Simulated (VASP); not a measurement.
Write the native input for VASP 6.6.1 that does the following.

```
Task                   : single point
Functional             : PBE
Potentials or basis    : VASP PAW PBE potentials, release 64 (Br)
Cutoff                 : 500 eV
k mesh                 : 5 × 5 × 3
Occupations            : gaussian, width 0.01 eV
Spin                   : no spin polarisation
Dipole correction      : no
Further INCAR settings : ALGO = Normal; EDIFF = 1e-06; NBANDS = 22
```

The structure of Br lies in POSCAR:

```
Br
1.0
    3.3965516707     -2.3455470402      0.0000000000
    3.3965516707      2.3455470402      0.0000000000
    0.0000000000      0.0000000000      8.7884669900
Br
4
Direct
    0.8651000000      0.1349000000      0.1099000000
    0.6349000000      0.3651000000      0.6099000000
    0.1349000000      0.8651000000      0.8901000000
    0.3651000000      0.6349000000      0.3901000000
```

The input as run:

INCAR

```
SYSTEM = Br
PREC = Accurate ; ENCUT = 500
EDIFF = 1E-6 ; ISMEAR = 0
SIGMA = 0.01 ; LREAL = .False.
LASPH = .True. ; NELM = 120
ALGO = Normal ; ISIF = 2
LWAVE = .False. ; LCHARG = .False.
GGA = PE ; NBANDS = 22
GGA_COMPAT = .False.
```

KPOINTS

```
regular mesh
0
Gamma
  5 5 3
  0 0 0
```

Potentials or basis: VASP PAW PBE potentials, release 64 (Br).

The run is started by

```sh
$ cat potpaw_PBE.64/Br/POTCAR > POTCAR
$ mpirun -np 1 vasp_std > vasp.out
```

It gave:

| Property | Result |
| --- | --- |
| Pressure | 1.0 GPa |
| Largest force | 0.553 eV/Å |
| Band gap on the k mesh | 1.81 eV (least direct gap 1.83 eV) |

Caveat: this functional lacks dispersion, which holds the molecules together, so the pressure and a relaxed volume are unreliable.

Wall time 44 s on 1 thread of Intel(R) Xeon(R) Processor (Emerald Rapids), on a shared host, peak memory 0.23 GiB.
